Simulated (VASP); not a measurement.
# LiNbO3 (R-3) in VASP: single point with r2SCAN

Aim: the single point of LiNbO3 with r2SCAN.

Program: VASP 6.6.1. These are calculated values, not measurements. Logs are shortened: lines on timing, memory, paths and dates and some standing lists are left out, and cuts for length are marked.

**1. The cell of the first run**

It takes space group R-3 (No. 148, trigonal). The conventional cell has a = 5.207 Å, b = 5.207 Å, c = 14.206 Å, α = 90.00°, β = 90.00°, γ = 120.00°. Within 2.8 Å of Li (site symmetry 3) lie 6 O at 2.14 to 2.25 Å. Within 2.5 Å of Nb (site symmetry 3) lie 6 O at 1.89 to 2.13 Å. O (site symmetry 1) has 2 Nb at 1.89 to 2.13 Å and 2 Li at 2.14 to 2.25 Å within 2.5 Å.

**2. Single point, r2SCAN**

Input file POSCAR:

```
LiNbO3
1.0
    2.6034868670      1.5031238435      4.7352777634
   -2.6034868670      1.5031238435      4.7352777634
    0.0000000000     -3.0062476870      4.7352777634
Li Nb O
2 2 6
Direct
    0.6428622075      0.6428622075      0.6428622075
    0.3571377925      0.3571377925      0.3571377925
    0.8561694640      0.8561694640      0.8561694640
    0.1438305360      0.1438305360      0.1438305360
    0.0445810442      0.4384985159      0.7836872157
    0.7836872157      0.0445810442      0.4384985159
    0.4384985159      0.7836872157      0.0445810442
    0.9554189558      0.5615014841      0.2163127843
    0.2163127843      0.9554189558      0.5615014841
    0.5615014841      0.2163127843      0.9554189558
```

Input file INCAR.step1:

```
ALGO = Normal
EDIFF = 1E-4
ENCUT = 520
GGA = PE
ISMEAR = 0
LASPH = T
LCHARG = F
LREAL = F
LWAVE = T
NBANDS = 45
NELM = 100
PREC = Accurate
SIGMA = 0.1
```

Input file INCAR.step2:

```
ALGO = Normal
EDIFF = 1E-6
ENCUT = 520
ISIF = 2
ISMEAR = 0
ISTART = 1
LASPH = T
LCHARG = F
LMIXTAU = T
LREAL = F
LWAVE = F
METAGGA = R2SCAN
NBANDS = 45
NELM = 100
PREC = Accurate
SIGMA = 0.1
```

Input file KPOINTS:

```
k-points
0
Gamma
  6 6 6
```

Potentials or basis: VASP PAW PBE potentials, release 64 (Li_sv, Nb_sv, O).

The run is started by

```console
cat potpaw_PBE.64/Li_sv/POTCAR potpaw_PBE.64/Nb_sv/POTCAR potpaw_PBE.64/O/POTCAR > POTCAR
cp INCAR.step1 INCAR
mpirun -np 1 vasp_std > vasp.out
cp INCAR.step2 INCAR
mpirun -np 1 vasp_std > vasp.out
```

OUTCAR:

```text
EDIFF = 1E-6
   ENCUT = 520
   ISIF = 2
   ISMEAR = 0
   ISTART = 1
   LASPH = T
   LREAL = F
   METAGGA = R2SCAN
   NELM = 100
   PREC = Accurate

 ion  position               nearest neighbor table
   1  0.643  0.643  0.643-   9 2.14   8 2.14  10 2.14   5 2.25   7 2.25   6 2.25
   2  0.357  0.357  0.357-   6 2.14   5 2.14   7 2.14   8 2.25  10 2.25   9 2.25
   3  0.856  0.856  0.856-  10 1.89   8 1.89   9 1.89   5 2.13   7 2.13   6 2.13
   4  0.144  0.144  0.144-   7 1.89   5 1.89   6 1.89   8 2.13  10 2.13   9 2.13
   5  0.045  0.438  0.784-   4 1.89   3 2.13   2 2.14   1 2.25
   6  0.784  0.045  0.438-   4 1.89   3 2.13   2 2.14   1 2.25
   7  0.438  0.784  0.045-   4 1.89   3 2.13   2 2.14   1 2.25
   8  0.955  0.562  0.216-   3 1.89   4 2.13   1 2.14   2 2.25
   9  0.216  0.955  0.562-   3 1.89   4 2.13   1 2.14   2 2.25
  10  0.562  0.216  0.955-   3 1.89   4 2.13   1 2.14   2 2.25

  LATTYP: Found a trigonal (rhomboedric) cell.
 ALAT       =     5.6089553976
 COS(alpha) =     0.5690996913

  Lattice vectors:

 A1 = (   2.6034868670,   1.5031238435,   4.7352777634)
 A2 = (  -2.6034868670,   1.5031238435,   4.7352777634)
 A3 = (   0.0000000000,  -3.0062476870,   4.7352777634)

Analysis of symmetry for initial positions (statically):
=====================================================================
 Subroutine PRICEL returns:
 Original cell was already a primitive cell.

 Routine SETGRP: Setting up the symmetry group for a
 trigonal (rhombohedral) supercell.

 Subroutine GETGRP returns: Found  6 space group operations
 (whereof  6 operations were pure point group operations)
 out of a pool of 12 trial point group operations.

The static configuration has the point symmetry S_6 .

Analysis of symmetry for dynamics (positions and initial velocities):
=====================================================================
 Subroutine PRICEL returns:
 Original cell was already a primitive cell.

 Routine SETGRP: Setting up the symmetry group for a
 trigonal (rhombohedral) supercell.

 Subroutine GETGRP returns: Found  6 space group operations
 (whereof  6 operations were pure point group operations)
 out of a pool of 12 trial point group operations.

The dynamic configuration has the point symmetry S_6 .

 Subroutine INISYM returns: Found  6 space group operations
 (whereof  6 operations are pure point group operations),
 and found     1 'primitive' translations

----------------------------------------------------------------------------------------

                                     Primitive cell

  volume of cell :     111.1852

  direct lattice vectors                    reciprocal lattice vectors
     2.603486867  1.503123844  4.735277763     0.192050133  0.110880196  0.070393618
    -2.603486867  1.503123844  4.735277763    -0.192050133  0.110880196  0.070393618
     0.000000000 -3.006247687  4.735277763     0.000000000 -0.221760392  0.070393618

  length of vectors
     5.608955398  5.608955398  5.608955398     0.232664851  0.232664851  0.232664851

  position of ions in fractional coordinates (direct lattice)
     0.642862208  0.642862208  0.642862208
     0.357137792  0.357137792  0.357137792
     0.856169464  0.856169464  0.856169464
     0.143830536  0.143830536  0.143830536
     0.044581044  0.438498516  0.783687216
     0.783687216  0.044581044  0.438498516
     0.438498516  0.783687216  0.044581044
     0.955418956  0.561501484  0.216312784
     0.216312784  0.955418956  0.561501484
     0.561501484  0.216312784  0.955418956

  ion indices of the primitive-cell ions
   primitive index   ion index
                 1           1
                 2           2
                 3           3
                 4           4
                 5           5
                 6           6
                 7           7
                 8           8
                 9           9
                10          10

----------------------------------------------------------------------------------------

 KPOINTS: k-points

Automatic generation of k-mesh.
 Grid dimensions read from file:
 generate k-points for:    6    6    6

 Generating k-lattice:

  Cartesian coordinates                     Fractional coordinates (reciprocal lattice)
     0.032008356  0.018480033  0.011732270     0.166666667  0.000000000  0.000000000
    -0.032008356  0.018480033  0.011732270     0.000000000  0.166666667  0.000000000
     0.000000000 -0.036960065  0.011732270     0.000000000  0.000000000  0.166666667

  Length of vectors
     0.038777475  0.038777475  0.038777475

  Shift w.r.t. Gamma in fractional coordinates (k-lattice)
     0.000000000  0.000000000  0.000000000

 Subroutine IBZKPT returns following result:
 ===========================================

 Found     40 irreducible k-points:

 Following reciprocal coordinates:
            Coordinates               Weight
  0.000000  0.000000  0.000000      1.000000
  0.166667  0.000000  0.000000      6.000000
  0.333333  0.000000 -0.000000      6.000000
  0.500000  0.000000  0.000000      3.000000
  0.166667  0.166667  0.000000      6.000000
  0.333333  0.166667  0.000000      6.000000
[... 16 lines left out ...]
  0.333333  0.333333  0.166667      6.000000
  0.500000  0.333333  0.166667      6.000000
 [... further k-points ...]
   k-points           NKPTS =     40   k-points in BZ     NKDIM =     40   number of bands    NBANDS=     45
   number of dos      NEDOS =    301   number of ions     NIONS =     10
   total plane-waves  NPLWV =  74088
   dimension x,y,z NGX =    42 NGY =   42 NGZ =   42
   dimension x,y,z NGXF=    84 NGYF=   84 NGZF=   84
   ions per type =               2   2   6
   NGX,Y,Z   is equivalent  to a cutoff of  12.45, 12.45, 12.45 a.u.
   NGXF,Y,Z  is equivalent  to a cutoff of  24.90, 24.90, 24.90 a.u.
 SYSTEM =  unknown system
   PREC   = accura    normal or accurate (medium, high low for compatibility)
   ISTART =      1    job   : 0-new  1-cont  2-samecut
   ICHARG =      0    charge: 1-file 2-atom 10-const
   ISPIN  =      1    spin polarized calculation?
   LNONCOLLINEAR =      F non collinear calculations
   LSORBIT =      F    spin-orbit coupling
   LASPH  =      T    aspherical Exc in radial PAW
   ENCUT  =  520.0 eV  38.22 Ry    6.18 a.u.  10.43 10.43 10.43*2*pi/ulx,y,z
   NELM   =    100;   NELMIN=  2; NELMDL=  0     # of ELM steps
   EDIFF  = 0.1E-05   stopping-criterion for ELM
   LREAL  =      F    real-space projection
   EDIFFG = 0.1E-04   stopping-criterion for IOM
   NSW    =      0    number of steps for IOM
   IBRION =     -1    ionic relax: 0-MD 1-quasi-New 2-CG
   NFREE  =      0    steps in history (QN), initial steepest desc. (CG)
   ISIF   =      2    stress and relaxation
   ISYM   =      2    0-nonsym 1-usesym 2-fastsym
   POTIM  = 0.5000    time-step for ionic-motion
   TEBEG  =    0.0;   TEEND  =   0.0 temperature during run
   PSTRESS=    0.0 pullay stress
   NELECT =      68.0000    total number of electrons
   NUPDOWN=      -1.0000    fix difference up-down
   EMIN   =  10.00;   EMAX   =-10.00  energy-range for DOS
   EFERMI =   0.00;   METHOD = LEGACY
   ISMEAR =     0;   SIGMA  =   0.10  broadening in eV -4-tet -1-fermi 0-gaus
   EFERMI_NEDOS =   21; number of points for ismear=-14 and -15
   IALGO  =     38    algorithm
   IMIX   =      4    mixing-type and parameters
     AMIX     =   0.40;   BMIX     =  1.00
     AMIX_MAG =   1.60;   BMIX_MAG =  1.00
  volume/ion in A,a.u.               =      11.12        75.03
  Fermi-wavevector in a.u.,A,eV,Ry     =   1.389618  2.625998 26.273380  1.931039
  Thomas-Fermi vector in A             =   2.513632
   LORBIT       =      0    0 simple, 1 ext, 2 COOP (PROOUT), +10 PAW based schemes
   METAGGA = R2SCAN    functional components
   LHFCALC =     F    Hartree Fock is set to
   AEXX    =    0.0000 exact exchange contribution
   IVDW    =     0    specifies the selected vdW correction
   LEPSILON=     F    determine dielectric tensor
   LRPA    =     F    only Hartree local field effects (RPA)
 non-spin polarized calculation
 Gauss-broadening in eV      SIGMA  =   0.10
  energy-cutoff  :      520.00
  volume of cell :      111.19
 maximum number of plane-waves:      3013
 NGX is ok and might be reduce to    42
   NGX = 21   NGY = 21   NGZ = 21

 number of electron      68.0000000 magnetization

 Free energy of the ion-electron system (eV)
  ---------------------------------------------------
  ext. energy  EPLUGINS =         0.00000000
  ---------------------------------------------------
  free energy    TOTEN  =      -118.29304126 eV

  energy without entropy =     -118.29304126  energy(sigma->0) =     -118.29304126

 E-fermi :   3.0379     XC(G=0): -11.1563

 val. band max:        2.5707181866   @ k =  -0.3333  -0.3333   0.1667
 cond. band min:       6.9838544825   @ k =  -0.3333  -0.3333   0.1667
 fundamental gap:      4.4131362960
 Fermi energy:         3.0379405261

 k-point     1 :       0.0000    0.0000    0.0000
  band No.  band energies     occupation
      1     -53.1248      2.00000
      2     -53.0369      2.00000
      3     -41.1555      2.00000
      4     -41.1462      2.00000
      5     -28.8988      2.00000
      6     -28.8988      2.00000
[... 37 lines left out ...]
     44      11.8334      0.00000
     45      11.8334      0.00000

 k-point     2 :       0.1667    0.0000    0.0000
  band No.  band energies     occupation
      1     -53.1197      2.00000
      2     -53.0421      2.00000
      3     -41.1550      2.00000
      4     -41.1468      2.00000
      5     -28.9116      2.00000
      6     -28.8829      2.00000
[... 37 lines left out ...]
     44      11.8323      0.00000
     45      11.8608      0.00000

 k-point     3 :       0.3333    0.0000   -0.0000
  band No.  band energies     occupation
      1     -53.1064      2.00000
      2     -53.0555      2.00000
      3     -41.1536      2.00000
      4     -41.1481      2.00000
      5     -28.9350      2.00000
      6     -28.8427      2.00000
[... 997 lines left out ...]
     44      11.8118      0.00000
     45      11.9240      0.00000

 k-point    24 :       0.5000    0.3333    0.1667
  band No.  band energies     occupation
      1     -53.1100      2.00000
      2     -53.0518      2.00000
      3     -41.1539      2.00000
      4     -41.1478      2.00000
      5     -28.9347      2.00000
      6     -28.8490      2.00000
[... 37 lines left out ...]
     44      11.8872      0.00000
     45      12.5801      0.00000

 [... further k-points ...]
[... 5 lines left out ...]
  --------------------------------------------------------------------------------------
  -------------------------------------------------------------------------------------
  Total       -0.1254232     -0.1254232     -0.1418745      0.0000004      0.0000000     -0.0000000
  in kB       -1.8073467     -1.8073467     -2.0444105      0.0000057      0.0000000     -0.0000000
  external PRESSURE =      -1.8863680 kB  Pullay stress =       0.0000000 kB

 VOLUME and BASIS-vectors are now :
 -----------------------------------------------------------------------------
  energy-cutoff  :      520.00
  volume of cell :      111.19
      direct lattice vectors                 reciprocal lattice vectors
     2.603486867  1.503123844  4.735277763     0.192050133  0.110880196  0.070393618
    -2.603486867  1.503123844  4.735277763    -0.192050133  0.110880196  0.070393618
     0.000000000 -3.006247687  4.735277763     0.000000000 -0.221760392  0.070393618

 POSITION                                       TOTAL-FORCE (eV/Angst)
 -----------------------------------------------------------------------------------
      0.00000      0.00000      9.13239        -0.000000      0.000000      0.003849
      0.00000      0.00000      5.07344        -0.000000      0.000000     -0.003849
      0.00000      0.00000     12.16260        -0.000000      0.000000      0.011513
      0.00000      0.00000      2.04323        -0.000000      0.000000     -0.011513
     -1.02556     -1.62983      5.99849         0.004488      0.004482     -0.027501
      1.92425     -0.07325      5.99849        -0.006126      0.001646     -0.027501
     -0.89869      1.70307      5.99849         0.001638     -0.006128     -0.027501
      1.02556      1.62983      8.20734        -0.004488     -0.004482      0.027501
     -1.92425      0.07325      8.20734         0.006126     -0.001646      0.027501
      0.89869     -1.70307      8.20734        -0.001638      0.006128      0.027501
 -----------------------------------------------------------------------------------
    total drift:                               -0.000000      0.000000     -0.000000

  FREE ENERGIE OF THE ION-ELECTRON SYSTEM (eV)
  ---------------------------------------------------
  free  energy   TOTEN  =      -118.2930412595 eV

  energy  without entropy=     -118.2930412595  energy(sigma->0) =     -118.29304126
```

Run time: 13 min. Hardware: 1 thread of AMD EPYC 9R45 (Zen 5), shared host; peak memory 0.35 GiB.

What came out:

* Free energy: -118.2930 eV
* Largest force: 0.028 eV/Å
* Band gap on the k mesh: 4.41 eV, direct

Forces in eV/Å, atoms in the order of the input:
```
Li   0.000  0.000  0.004
Li   0.000  0.000 -0.004
Nb   0.000  0.000  0.012
Nb   0.000  0.000 -0.012
O    0.004  0.004 -0.028
O   -0.006  0.002 -0.028
O    0.002 -0.006 -0.028
O   -0.004 -0.004  0.028
O    0.006 -0.002  0.028
O   -0.002  0.006  0.028
```

Caveat: the cutoff is under 1.25 times the usual one of these potentials, so pressure, stress and relaxed cells hold a basis-set (Pulay) error; the PAW data sets were made with another functional, which shifts forces and pressure a little. A k mesh can miss the band edges.
